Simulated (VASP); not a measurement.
## Ag: single point with PBE

System: Ag, a slab with vacuum.

```
Ag
1.0
     8.80348    0.00000    0.00000
     0.00000    8.80348    0.00000
     0.00000    0.00000   16.15000
Ag
28
Cartesian
  0.0000 0.0000 6.0000
  2.9345 0.0000 6.0000
  5.8690 0.0000 6.0000
  0.0000 2.9345 6.0000
  2.9345 2.9345 6.0000
  5.8690 2.9345 6.0000
  0.0000 5.8690 6.0000
  2.9345 5.8690 6.0000
  5.8690 5.8690 6.0000
  1.4672 1.4672 8.0246
  4.3872 1.4672 8.0280
  7.3512 1.4672 8.0284
  1.4671 4.3871 8.0281
  4.3920 4.3920 8.0274
  7.3462 4.3919 8.0278
  1.4671 7.3511 8.0283
  4.3920 7.3462 8.0276
  7.3463 7.3462 8.0280
  -0.0231 -0.0230 10.0980
  2.9582 -0.0242 10.0966
  5.8693 0.0075 10.0532
  -0.0238 2.9578 10.0973
  2.9588 2.9590 10.0959
  5.8692 2.9270 10.0532
  0.0075 5.8691 10.0532
  2.9271 5.8691 10.0532
  5.8690 5.8690 10.0285
  1.4718 1.4695 11.9282
```

| Property | Result |
| --- | --- |
| Program | VASP 6.6.1 |
| Task | single point |
| Functional | PBE |
| Potentials or basis | VASP PAW PBE potentials, release 64 (Ag) |
| Cutoff | 520 eV |
| k mesh | 3 × 3 × 1 |
| Occupations | gaussian, width 0.1 eV |
| Spin | no spin polarisation |

```json
{
  "Largest force": "0.071 eV/Å",
  "Band gap on the k mesh": "zero (bands 154 and 155 overlap by 1.09 eV)"
}
```

Forces on the atoms (eV/Å):
```
Ag  -0.012 -0.011 -0.013
Ag   0.010 -0.011 -0.009
Ag   0.001  0.000  0.008
Ag  -0.012  0.011 -0.009
Ag   0.008  0.008 -0.011
Ag   0.003 -0.004  0.006
Ag   0.000  0.000  0.008
Ag  -0.004  0.003  0.006
Ag   0.003  0.003  0.071
Ag   0.002  0.002  0.007
Ag  -0.007  0.000 -0.001
Ag   0.004  0.002  0.000
Ag   0.000 -0.007 -0.001
Ag   0.000  0.000 -0.004
Ag  -0.002 -0.001 -0.003
Ag   0.002  0.004  0.001
Ag  -0.002 -0.002 -0.003
Ag  -0.001 -0.001  0.002
Ag   0.002  0.001  0.001
Ag   0.002 -0.002  0.001
Ag   0.001  0.005 -0.008
Ag  -0.001  0.001  0.002
Ag   0.003  0.002  0.001
Ag   0.002 -0.007 -0.007
Ag   0.005  0.001 -0.008
Ag  -0.007  0.002 -0.007
Ag   0.002  0.003 -0.006
Ag  -0.004 -0.001 -0.024
```

Levels at points of the mesh, in eV from the Fermi level:
| k point | band 151 | band 152 | band 153 | band 154 | band 155 | band 156 | band 157 | band 158 | band 159 | band 160 |
| --- | --- | --- | --- | --- | --- | --- | --- | --- | --- | --- |
| (0.00, 0.00, 0.00) | -1.17 | -1.17 | -1.13 | -1.13 | -0.85 | 0.44 | 0.89 | 0.89 | 0.99 | 1.06 |

Run time: 3.5 min on 1 × NVIDIA H100 80GB with 1 thread of AMD EPYC 7R13 Processor (Zen 3), on a shared host, peak memory 2.1 GiB.

Caveat: there is no dipole correction, which matters where the two faces differ.
